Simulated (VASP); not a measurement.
Wanted: the native input for a VASP 6.6.1 run.

```
Task                   : relaxation of cell and atoms
Functional             : PBE
Potentials or basis    : VASP PAW PBE potentials, release 64 (Cd, Te, S)
Cutoff                 : 600 eV
k mesh                 : 6 × 6 × 12
Occupations            : gaussian, width 0.1 eV
Spin                   : no spin polarisation
Dipole correction      : no
Further INCAR settings : ALGO = Normal; EDIFF = 1e-06; IBRION = 2; EDIFFG = -0.01; NSW = 100; ISIF = 3
```

The structure of CdTeS4 lies in POSCAR:

```
CdTeS4
1.0
    6.9542085607      0.0000000000      0.0000000000
   -3.4771042804      6.0225212768      0.0000000000
    0.0000000000      0.0000000000      3.4062762660
Cd Te S
1 1 4
Direct
    0.0000000000      0.0000000000      0.0000000000
    0.3333333333      0.6666666667      0.0000000000
    0.6666666667      0.3333333333      0.0000000000
    0.9867004545      0.4933502273      0.5000000000
    0.5066497727      0.4933502273      0.5000000000
    0.5066497727      0.0132995455      0.5000000000
```

The cell was generated, and may not be a known phase.

These files were run (other wordings do the same):

INCAR

```
ALGO = Normal ; EDIFF = 1E-6
EDIFFG = -0.01 ; ENCUT = 600
GGA = PE ; IBRION = 2
ISIF = 3 ; ISMEAR = 0
LASPH = T ; LCHARG = F
LREAL = F ; LWAVE = F
NELM = 60 ; NSW = 100
PREC = Accurate ; SIGMA = 0.1
```

KPOINTS

```
k-points
0
Gamma
  6 6 12
```

Potentials or basis: VASP PAW PBE potentials, release 64 (Cd, Te, S).

Command:

```bash
$ cat potpaw_PBE.64/Cd/POTCAR potpaw_PBE.64/Te/POTCAR potpaw_PBE.64/S/POTCAR > POTCAR
$ mpirun -np 1 vasp_std > vasp.out
```

Results of the run:

The energy gained by relaxing is 0.1 meV/atom, the ionic steps are 4 and the pressure after relaxing is 0.0 GPa. The band gap on the k mesh is zero (bands 21 and 22 overlap by 1.69 eV).

Caveat: spin-orbit coupling is left out, which moves the levels of the heavy elements.

It took 3.6 min on 1 thread of Intel(R) Xeon(R) 6975P-C (Granite Rapids), with other jobs on the host, peak memory 0.44 GiB.
